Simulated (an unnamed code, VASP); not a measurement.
## P: VASP beside the unnamed code

```xyz
8
Lattice="-3.3477 3.3477 3.3477 3.3477 -3.3477 3.3477 3.3477 3.3477 -3.3477" Properties=species:S:1:pos:R:3 pbc="T T T"
P    -1.0890    1.0890    1.0890
P     2.2587    2.2587    2.2587
P     1.0890   -1.0890    1.0890
P     1.0890    1.0890   -1.0890
P     2.2587   -2.2587    2.2587
P     1.0890    1.0890    1.0890
P    -2.2587    2.2587    2.2587
P     2.2587    2.2587   -2.2587
```

Alike in both runs: task relaxation of cell and atoms; functional PBE; k mesh 4 × 4 × 4; occupations gaussian, width 0.1 eV; no spin polarisation.

|  | VASP | unnamed code |
| --- | --- | --- |
| version | VASP 6.6.1 | unnamed code |
| potentials or method | VASP PAW PBE potentials, release 64 (P) | scalar-relativistic, plane waves, PAW |
| plane-wave cutoff (eV) | 600 | 420 |
| valence electrons in the cell | 40 | 40 |

```tsv
	VASP	unnamed code	unnamed code less VASP
gap on the k mesh at the Fermi level, each at its own relaxed structure (eV)	0.91	0.57	-0.342
relaxed volume (Å³/atom)	57.16	47.06	-10.100
relaxed length of the cell vector where the two differ most in proportion (Å)	8.406	7.879	-0.5275
```

One of these differences is far larger than is usual between the two programs; its cause wasn't traced.

Noted on VASP's run: the volume moved by over 15 %.

Cost of the runs:

|  | VASP | unnamed code |
| --- | --- | --- |
| wall time | not given | 43 s |
| run on | 1 core | 1 thread |
| processor | virtual AMD Turin | Intel Xeon Platinum 8375C (Ice Lake) |
| launch command | `mpirun -np 1 vasp_std > vasp.out` | `dft run input.yaml --threads 1 --pin off --max-ram 2048MiB --backend cpu --events-out ev --progress --plain --runs-dir out` |

Each run was timed once on a shared host, so it is rough. The unnamed code's time covers its whole relaxation, of 19 steps. The unnamed code was a development build.
